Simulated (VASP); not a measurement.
# C in VASP: single point with PBEsol+D3(BJ)

Aim: the single point of C with PBEsol+D3(BJ).

Program: VASP 6.6.1. These are calculated values, not measurements. Logs are shortened: lines on timing, memory, paths and dates and some standing lists are left out, and cuts for length are marked.

**1. The cell of the first run**

The cell holds a slab with vacuum, 2 atoms: a = 2.459 Å, b = 2.459 Å, c = 27.033 Å, α = 90.00°, β = 90.00°, γ = 120.00°.

**2. Single point, PBEsol+D3(BJ)**

File INCAR:

```
ALGO = Normal
DIPOL = 0.5 0.5 0.751
EDIFF = 1E-6
ENCUT = 520
GGA = PS
GGA_COMPAT = False
IDIPOL = 3
ISIF = 2
ISMEAR = 0
IVDW = 12
LASPH = True
LCHARG = False
LDIPOL = True
LREAL = False
LWAVE = False
NBANDS = 11
NELM = 120
NELMDL = -8
PREC = Accurate
SIGMA = 0.04
```

File KPOINTS:

```
k-points
0
Gamma
  15 15 1
```

File POSCAR:

```
C
1.0
    2.4585559957      0.0000000000      0.0000000000
   -1.2292779978      2.1291719489      0.0000000000
    0.0000000000      0.0000000000     27.0327327986
C
2
Direct
    1.0000000000      0.0000000000      0.7505596988
    0.3333333333      0.6666666667      0.7505015976
```

Potentials or basis: VASP PAW PBE potentials, release 64 (C).

Run with:

```bash
$ cat potpaw_PBE.64/C/POTCAR > POTCAR
$ mpirun -np 1 vasp_std > vasp.out
```

OUTCAR:

```text
EDIFF = 1E-6
   ENCUT = 520
   GGA = PS
   ISIF = 2
   ISMEAR = 0
   IVDW = 12
   LASPH = True
   LREAL = False
   NELM = 120
   NELMDL = -8
   PREC = Accurate
 IVDW          = 12

 ion  position               nearest neighbor table
   1  0.000  0.000  0.751-   2 1.42   2 1.42   2 1.42
   2  0.333  0.667  0.751-   1 1.42   1 1.42   1 1.42

  LATTYP: Found a hexagonal cell.
 ALAT       =     2.4585559957
 C/A-ratio  =    10.9953699838

  Lattice vectors:

 A1 = (   2.4585559957,   0.0000000000,   0.0000000000)
 A2 = (  -1.2292779978,   2.1291719489,   0.0000000000)
 A3 = (   0.0000000000,   0.0000000000,  27.0327327986)

Analysis of symmetry for initial positions (statically):
=====================================================================
 Subroutine PRICEL returns:
 Original cell was already a primitive cell.

 Routine SETGRP: Setting up the symmetry group for a
 hexagonal supercell.

 Subroutine GETGRP returns: Found 12 space group operations
 (whereof  6 operations were pure point group operations)
 out of a pool of 24 trial point group operations.

The static configuration has the point symmetry C_3v.
 The point group associated with its full space group is D_3d.

Analysis of symmetry for dynamics (positions and initial velocities):
=====================================================================
 Subroutine PRICEL returns:
 Original cell was already a primitive cell.

 Routine SETGRP: Setting up the symmetry group for a
 hexagonal supercell.

 Subroutine GETGRP returns: Found 12 space group operations
 (whereof  6 operations were pure point group operations)
 out of a pool of 24 trial point group operations.

The dynamic configuration has the point symmetry C_3v.
 The point group associated with its full space group is D_3d.

 Subroutine INISYM returns: Found 12 space group operations
 (whereof  6 operations are pure point group operations),
 and found     1 'primitive' translations

----------------------------------------------------------------------------------------

                                     Primitive cell

  volume of cell :     141.5079

  direct lattice vectors                    reciprocal lattice vectors
     2.458555996  0.000000000  0.000000000     0.406742820  0.234833077  0.000000000
    -1.229277998  2.129171949  0.000000000     0.000000000  0.469666154  0.000000000
     0.000000000  0.000000000 27.032732799     0.000000000  0.000000000  0.036992190

  length of vectors
     2.458555996  2.458555996 27.032732799     0.469666154  0.469666154  0.036992190

  position of ions in fractional coordinates (direct lattice)
     0.000000000  0.000000000  0.750559699
     0.333333333  0.666666667  0.750501598

  ion indices of the primitive-cell ions
   primitive index   ion index
                 1           1
                 2           2

----------------------------------------------------------------------------------------

 KPOINTS: k-points

Automatic generation of k-mesh.
 Grid dimensions read from file:
 generate k-points for:   15   15    1

 Generating k-lattice:

  Cartesian coordinates                     Fractional coordinates (reciprocal lattice)
     0.027116188  0.015655538  0.000000000     0.066666667  0.000000000  0.000000000
     0.000000000  0.031311077  0.000000000     0.000000000  0.066666667  0.000000000
     0.000000000  0.000000000  0.036992190     0.000000000  0.000000000  1.000000000

  Length of vectors
     0.031311077  0.031311077  0.036992190

  Shift w.r.t. Gamma in fractional coordinates (k-lattice)
     0.000000000  0.000000000  0.000000000

 Subroutine IBZKPT returns following result:
 ===========================================

 Found     27 irreducible k-points:

 Following reciprocal coordinates:
            Coordinates               Weight
  0.000000  0.000000  0.000000      1.000000
  0.066667  0.000000  0.000000      6.000000
  0.133333  0.000000  0.000000      6.000000
  0.200000  0.000000  0.000000      6.000000
  0.266667  0.000000  0.000000      6.000000
  0.333333  0.000000  0.000000      6.000000
[... 16 lines left out ...]
  0.333333  0.200000  0.000000     12.000000
  0.400000  0.200000  0.000000      6.000000
 [... further k-points ...]
   k-points           NKPTS =     27   k-points in BZ     NKDIM =     27   number of bands    NBANDS=     11
   number of dos      NEDOS =    301   number of ions     NIONS =      2
   total plane-waves  NPLWV =  68040
   dimension x,y,z NGX =    18 NGY =   18 NGZ =  210
   dimension x,y,z NGXF=    36 NGYF=   36 NGZF=  420
   ions per type =               2
   NGX,Y,Z   is equivalent  to a cutoff of  12.17, 12.17, 12.91 a.u.
   NGXF,Y,Z  is equivalent  to a cutoff of  24.34, 24.34, 25.83 a.u.
 SYSTEM =  unknown system
   PREC   = accura    normal or accurate (medium, high low for compatibility)
   ISTART =      0    job   : 0-new  1-cont  2-samecut
   ICHARG =      2    charge: 1-file 2-atom 10-const
   ISPIN  =      1    spin polarized calculation?
   LNONCOLLINEAR =      F non collinear calculations
   LSORBIT =      F    spin-orbit coupling
   LASPH  =      T    aspherical Exc in radial PAW
   ENCUT  =  520.0 eV  38.22 Ry    6.18 a.u.   4.57  4.57 50.26*2*pi/ulx,y,z
   NELM   =    120;   NELMIN=  2; NELMDL= -8     # of ELM steps
   EDIFF  = 0.1E-05   stopping-criterion for ELM
   LREAL  =      F    real-space projection
   EDIFFG = 0.1E-04   stopping-criterion for IOM
   NSW    =      0    number of steps for IOM
   IBRION =     -1    ionic relax: 0-MD 1-quasi-New 2-CG
   NFREE  =      0    steps in history (QN), initial steepest desc. (CG)
   ISIF   =      2    stress and relaxation
   ISYM   =      2    0-nonsym 1-usesym 2-fastsym
   POTIM  = 0.5000    time-step for ionic-motion
   TEBEG  =    0.0;   TEEND  =   0.0 temperature during run
   PSTRESS=    0.0 pullay stress
   NELECT =       8.0000    total number of electrons
   NUPDOWN=      -1.0000    fix difference up-down
   EMIN   =  10.00;   EMAX   =-10.00  energy-range for DOS
   EFERMI =   0.00;   METHOD = LEGACY
   ISMEAR =     0;   SIGMA  =   0.04  broadening in eV -4-tet -1-fermi 0-gaus
   EFERMI_NEDOS =   21; number of points for ismear=-14 and -15
   IALGO  =     38    algorithm
   IMIX   =      4    mixing-type and parameters
     AMIX     =   0.40;   BMIX     =  1.00
     AMIX_MAG =   1.60;   BMIX_MAG =  1.00
  volume/ion in A,a.u.               =      70.75       477.47
  Fermi-wavevector in a.u.,A,eV,Ry     =   0.628316  1.187344  5.371316  0.394781
  Thomas-Fermi vector in A             =   1.690218
   LORBIT       =      0    0 simple, 1 ext, 2 COOP (PROOUT), +10 PAW based schemes
   GGA     = PS    functional components
   LHFCALC =     F    Hartree Fock is set to
   AEXX    =    0.0000 exact exchange contribution
   IVDW    =    12    specifies the selected vdW correction
   LEPSILON=     F    determine dielectric tensor
   LRPA    =     F    only Hartree local field effects (RPA)
 non-spin polarized calculation
 Gauss-broadening in eV      SIGMA  =   0.04
  energy-cutoff  :      520.00
  volume of cell :      141.51
 maximum number of plane-waves:      3872
   NGX =  9   NGY =  9   NGZ =101

 dipolmoment           0.000000      0.000000     -0.000011 electrons x Angstroem

 number of electron       7.9999998 magnetization

 dipolmoment           0.000000      0.000000      0.000000 electrons x Angstroem

 Free energy of the ion-electron system (eV)
  ---------------------------------------------------
  ext. energy  EPLUGINS =         0.00000000
  ---------------------------------------------------
  free energy    TOTEN  =       -19.28067015 eV

  energy without entropy =      -19.28026895  energy(sigma->0) =      -19.28046955

 E-fermi :  -3.1859     XC(G=0):  -1.6117

 val. band max:       -3.1858571046   @ k =   0.3333   0.3333   0.0000
 cond. band min:      -3.1858566988   @ k =   0.3333   0.3333   0.0000
 fundamental gap:      0.0000004058
 Fermi energy:        -3.1858569016

 k-point     1 :       0.0000    0.0000    0.0000
  band No.  band energies     occupation
      1     -22.7428      2.00000
      2     -10.8958      2.00000
      3      -6.1886      2.00000
      4      -6.1886      2.00000
      5       0.1914      0.00000
      6       0.9582      0.00000
      7       1.1649      0.00000
      8       1.6044      0.00000
      9       1.8508      0.00000
     10       2.6932      0.00000
     11       3.0469      0.00000

 k-point     2 :       0.0667    0.0000    0.0000
  band No.  band energies     occupation
      1     -22.6371      2.00000
      2     -10.7691      2.00000
      3      -6.6142      2.00000
      4      -6.4147      2.00000
      5       0.3345      0.00000
      6       1.1039      0.00000
      7       1.3122      0.00000
      8       1.7509      0.00000
      9       1.9972      0.00000
     10       2.8391      0.00000
     11       3.1923      0.00000

 k-point     3 :       0.1333    0.0000    0.0000
  band No.  band energies     occupation
      1     -22.3209      2.00000
      2     -10.3910      2.00000
      3      -7.7459      2.00000
      4      -6.9869      2.00000
      5       0.7638      0.00000
      6       1.5406      0.00000
      7       1.7541      0.00000
      8       2.1903      0.00000
      9       2.4367      0.00000
     10       3.2764      0.00000
     11       3.6286      0.00000

 k-point     4 :       0.2000    0.0000    0.0000
  band No.  band energies     occupation
      1     -21.7963      2.00000
      2      -9.7685      2.00000
      3      -9.2998      2.00000
      4      -7.7010      2.00000
      5       1.4786      0.00000
      6       2.2661      0.00000
      7       2.4906      0.00000
      8       2.9214      0.00000
      9       3.1689      0.00000
     10       4.0022      0.00000
     11       4.3518      0.00000

 k-point     5 :       0.2667    0.0000    0.0000
  band No.  band energies     occupation
      1     -21.0674      2.00000
      2     -11.0401      2.00000
      3      -8.9166      2.00000
      4      -8.3947      2.00000
      5       2.4766      0.00000
      6       3.2346      0.00000
      7       3.5215      0.00000
      8       3.6775      0.00000
      9       3.9784      0.00000
     10       4.1903      0.00000
     11       4.8230      0.00000
[... 211 lines left out ...]
 k-point    21 :       0.2000    0.2000    0.0000
  band No.  band energies     occupation
      1     -19.9395      2.00000
      2     -12.0949      2.00000
      3     -10.6880      2.00000
      4      -7.6178      2.00000
      5       1.7593      0.00000
      6       4.0449      0.00000
      7       4.8489      0.00000
      8       5.1421      0.00000
      9       5.5423      0.00000
     10       5.8059      0.00000
     11       6.5935      0.00000

 k-point    22 :       0.2667    0.2000    0.0000
  band No.  band energies     occupation
      1     -18.9365      2.00000
      2     -13.3870      2.00000
      3     -11.5119      2.00000
      4      -6.5120      2.00000
      5       0.2675      0.00000
      6       5.4533      0.00000
      7       6.2231      0.00000
      8       6.6147      0.00000
      9       6.9760      0.00000
     10       7.2652      0.00000
     11       7.9659      0.00000

 k-point    23 :       0.3333    0.2000    0.0000
  band No.  band energies     occupation
      1     -17.7800      2.00000
      2     -14.8311      2.00000
      3     -11.9354      2.00000
      4      -5.3605      2.00000
      5      -1.1392      0.00000
      6       7.1045      0.00000
      7       7.6049      0.00000
      8       7.7830      0.00000
      9       8.3820      0.00000
     10       8.6158      0.00000
     11       9.0202      0.00000

 k-point    24 :       0.4000    0.2000    0.0000
  band No.  band energies     occupation
      1     -16.8194      2.00000
      2     -15.9037      2.00000
      3     -12.0670      2.00000
      4      -4.7006      2.00000
      5      -1.8890      0.00000
      6       7.7057      0.00000
      7       8.1224      0.00000
      8       8.8568      0.00000
      9       9.0676      0.00000
     10      10.1173      0.00000
     11      10.4402      0.00000

 [... further k-points ...]

------------------------ aborting loop because EDIFF is reached ----------------------------------------

 vacuum level on the upper side and lower side of the slab       (xc-potential included)        -0.009        -0.009

 Edisp (eV)   -0.09819

 E8    (eV) :    -0.0505

  FORCE on cell =-STRESS in cart. coord.  units (eV):
  Direction    XX          YY          ZZ          XY          YZ          ZX
  --------------------------------------------------------------------------------------
  -------------------------------------------------------------------------------------
  Total       0.11420     0.11420    -0.01059     0.00000     0.00000    -0.00000
  in kB       1.29294     1.29294    -0.11988     0.00000     0.00000    -0.00000
  external pressure =        0.82 kB  Pullay stress =        0.00 kB

 VOLUME and BASIS-vectors are now :
 -----------------------------------------------------------------------------
  energy-cutoff  :      520.00
  volume of cell :      141.51
      direct lattice vectors                 reciprocal lattice vectors
     2.458555996  0.000000000  0.000000000     0.406742820  0.234833077  0.000000000
    -1.229277998  2.129171949  0.000000000     0.000000000  0.469666154  0.000000000
     0.000000000  0.000000000 27.032732799     0.000000000  0.000000000  0.036992190

 POSITION                                       TOTAL-FORCE (eV/Angst)
 -----------------------------------------------------------------------------------
      0.00000      0.00000     20.28968         0.000000      0.000000     -0.026556
     -0.00000      1.41945     20.28811        -0.000000      0.000000      0.026556
 -----------------------------------------------------------------------------------
    total drift:                                0.000000     -0.000000      0.000024

  FREE ENERGIE OF THE ION-ELECTRON SYSTEM (eV)
  ---------------------------------------------------
  free  energy   TOTEN  =       -19.3788635676 eV

  energy  without entropy=      -19.3784623661  energy(sigma->0) =      -19.37866297

 vacuum level on the upper side and lower side of the slab         1.110         1.110
```

It took 66 s on 1 thread of Intel Xeon 8481C, shared host; peak memory 0.25 GiB.

Results:

| Quantity | Value |
| --- | --- |
| Free energy | -19.3789 eV |
| Largest force | 0.027 eV/Å |
| Band gap on the k mesh | zero (filled and empty bands touch) |
| Dispersion energy per atom | -0.049 eV |

Forces in eV/Å, atoms in the order of the input:
```
C    0.000  0.000 -0.027
C    0.000  0.000  0.027
```

Caveat: the PAW data sets were made with another functional, which shifts forces and pressure a little.
